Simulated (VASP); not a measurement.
A run of VASP 6.6.1 is set up as follows.

File INCAR:

```
SYSTEM = SrLi16Nb15O47
PREC = Accurate
ENCUT = 520
EDIFF = 1E-6
ISMEAR = -1
SIGMA = 0.01
LREAL = Auto
LASPH = .TRUE.
NELM = 60
ALGO = Normal
ISIF = 2
LWAVE = .FALSE.
LCHARG = .FALSE.
GGA = PE
NBANDS = 312
NELECT = 536.0
```

KPOINTS

```
Automatic mesh
0
G
  1 1 1
  0 0 0
```

Contents of POSCAR:

```
SrLi16Nb15O47
1.0
    5.1899002704      2.9963903182      9.3444464955
   -5.1899002704      2.9963903182      9.3444464955
    0.0000000000     -5.9927806363      9.3444464955
Li Sr Nb O
16 1 15 47
Direct
    0.3584123206      0.3558276316      0.3607900084
    0.0968105204      0.0888337810      0.1254108026
    0.3672242968      0.3670742314      0.8904800802
    0.1038873521      0.1098892447      0.6163174761
    0.3655440916      0.8504131541      0.3591034437
    0.1127363756      0.6127929036      0.1043462718
    0.3560659083      0.8503835406      0.8598319383
    0.0707916610      0.6368206917      0.5984074099
    0.8510043615      0.3546655707      0.3645072620
    0.6057802239      0.1074752911      0.1120397333
    0.8616363704      0.3496935524      0.8676038968
    0.6152265648      0.1073656845      0.6023020634
    0.8664363347      0.8554348411      0.3573886603
    0.6087628776      0.6122137031      0.1063086904
    0.8568000955      0.8639697959      0.8576907154
    0.6009010298      0.6000990093      0.6112690010
    0.4704879109      0.4843806185      0.5235428245
    0.2457135988      0.2472358575      0.2554588632
    0.4994501372      0.4978384611      0.9999212655
    0.2456035265      0.2330259729      0.7637676841
    0.5044711343      0.9956103290      0.4975667143
    0.2632978942      0.7410754977      0.2473745810
    0.4950704015      1.0064708682      0.9961894851
    0.2452992027      0.7600398141      0.7483286606
    0.9989966500      0.4999469853      0.4997689481
    0.7447079218      0.2475612497      0.2573325013
    1.0017269246      0.5079782461      0.9906798850
    0.7546606457      0.2436720883      0.7540525136
    1.0002737018      0.9987788805      0.4985348351
    0.7467802943      0.7440484370      0.2502533443
    0.9911633235      0.9956285613      1.0149141277
    0.7429756419      0.7533648340      0.7517164465
    0.1407493101      0.3202342611      0.4442906122
    0.3203290158      0.4434297178      0.1383785582
    0.4426512924      0.1421553257      0.3245620557
    0.1982164930      0.0665302686      0.3922933671
    0.3955021856      0.1902120543      0.0761472830
    0.0752478051      0.3845393717      0.1896467982
    0.1627845398      0.3447018652      0.9056136335
    0.4472801077      0.1551827815      0.8094858599
    0.2040592088      0.0554710107      0.8886358680
    0.3934111792      0.2148161100      0.5681276544
    0.0759963639      0.3897152300      0.6948968829
    0.1396895982      0.8155253053      0.4519041784
    0.3128302086      0.9633448264      0.1234528514
    0.4389891641      0.6728482482      0.2867137114
    0.1984159527      0.5664766221      0.3981062610
    0.3853010971      0.6945554881      0.0642571958
    0.0700169652      0.8911233669      0.1942725149
    0.1371594101      0.8217028754      0.9488257825
    0.3180134514      0.9525318397      0.6439273631
    0.4477438714      0.6382076214      0.8203164117
    0.1988416792      0.5737541785      0.8875711268
    0.3815525963      0.7146702160      0.5703872717
    0.0638422520      0.8955987003      0.6991223669
    0.6772943936      0.2893122750      0.4310260812
    0.8343162269      0.4407023239      0.1241120402
    0.9615491131      0.1299173794      0.3142835283
    0.6969843266      0.0614004782      0.3848108169
    0.9036250948      0.1893520667      0.0688098661
    0.5693342555      0.3917745802      0.1963932134
    0.6441232234      0.3161689323      0.9528134764
    0.8241051553      0.4445133539      0.6407760221
    0.9448139762      0.1407510966      0.8262700246
    0.6975655789      0.0664477727      0.8913824841
    0.8921564909      0.1954817732      0.5701051219
    0.5695576041      0.3848927252      0.7203455503
    0.6319625037      0.8175010300      0.4470386675
    0.8135652634      0.9432575780      0.1451267733
    0.9466248781      0.6395321700      0.3204514189
    0.7050999055      0.5659699009      0.3851423906
    0.8923837496      0.6935052576      0.0657098141
    0.5697668959      0.8867489681      0.1916860831
    0.6358972476      0.8265070934      0.9402771093
    0.8195518192      0.9462139904      0.6367791460
    0.9435180374      0.6472294736      0.8137354008
    0.6943672989      0.5729889230      0.8903829913
    0.8853801825      0.6969123913      0.5709989978
    0.5663767767      0.8953077613      0.6941066609
```

Potentials or basis: VASP PAW PBE potentials, release 64 (Li_sv, Sr_sv, Nb_sv, O).

Launch:

```bash
$ cat potpaw_PBE.64/Li_sv/POTCAR potpaw_PBE.64/Sr_sv/POTCAR potpaw_PBE.64/Nb_sv/POTCAR potpaw_PBE.64/O/POTCAR > POTCAR
$ mpirun -np 1 vasp_gam > vasp.out
```

**Question.** Estimate the largest force.

**Answer.** 0.090 eV/Å.

Forces on the atoms (eV/Å):
```
Li  -0.002  0.004 -0.009
Li  -0.004  0.017  0.004
Li   0.005 -0.004 -0.017
Li   0.000  0.002 -0.004
Li  -0.009  0.007 -0.005
Li   0.002 -0.006 -0.002
Li   0.002  0.002 -0.007
Li   0.023 -0.008  0.010
Li   0.004  0.003  0.002
Li  -0.005  0.002 -0.004
Li  -0.005 -0.002 -0.007
Li  -0.001 -0.010 -0.003
Li   0.000 -0.002 -0.009
Li   0.010  0.007 -0.001
Li   0.001  0.000 -0.008
Li   0.002  0.002 -0.005
Sr  -0.024 -0.079 -0.035
Nb   0.007  0.015  0.035
Nb   0.000 -0.005  0.022
Nb  -0.018  0.014  0.041
Nb  -0.007 -0.003  0.041
Nb  -0.018  0.010  0.009
Nb  -0.007  0.006  0.037
Nb  -0.009 -0.016  0.045
Nb   0.011  0.000  0.018
Nb   0.017  0.010  0.008
Nb   0.003 -0.001  0.041
Nb  -0.007  0.000  0.033
Nb   0.007 -0.003  0.044
Nb  -0.001  0.026  0.051
Nb  -0.015  0.024  0.021
Nb  -0.006  0.006  0.031
O   -0.007  0.006 -0.009
O    0.008 -0.001 -0.006
O   -0.008 -0.006 -0.010
O   -0.007 -0.013 -0.014
O    0.006 -0.022 -0.001
O   -0.003  0.015 -0.014
O    0.017  0.019 -0.026
O   -0.005 -0.010 -0.011
O    0.000 -0.027 -0.016
O   -0.003 -0.008 -0.006
O    0.005  0.007 -0.002
O    0.002  0.011 -0.010
O    0.003 -0.010 -0.022
O   -0.025  0.042 -0.011
O   -0.008 -0.004 -0.001
O    0.006 -0.012  0.001
O    0.006  0.009 -0.005
O   -0.007  0.014 -0.003
O    0.006 -0.005 -0.015
O   -0.009 -0.004 -0.012
O   -0.021 -0.003 -0.002
O   -0.020  0.016  0.025
O    0.004  0.011 -0.007
O    0.057  0.022 -0.019
O    0.005 -0.017 -0.019
O   -0.019 -0.003 -0.015
O   -0.019  0.008  0.002
O    0.010 -0.013 -0.010
O    0.002  0.007 -0.005
O   -0.002  0.013 -0.013
O    0.008 -0.009 -0.017
O    0.011 -0.022  0.001
O   -0.012 -0.008 -0.007
O    0.005 -0.008 -0.006
O    0.022 -0.017  0.031
O    0.019  0.017 -0.025
O    0.014  0.003 -0.004
O   -0.010 -0.003 -0.012
O    0.014 -0.002  0.000
O    0.004 -0.012 -0.008
O   -0.002  0.014 -0.011
O   -0.001  0.008 -0.014
O    0.007 -0.008 -0.015
O   -0.010 -0.007 -0.010
O   -0.008 -0.003 -0.010
O   -0.001 -0.007 -0.012
O    0.007  0.006 -0.002
```

Caveat: the k points lie up to 0.73 Å⁻¹ apart; the cell carries a net charge on a neutralising background, which shifts energy and pressure.

Run time: the PBE single point behind this (79 atoms in its input) needed 10 min (wall time) on one MPI rank of AMD EPYC 9R45 (Zen 5). The host was shared, so the time is rough.
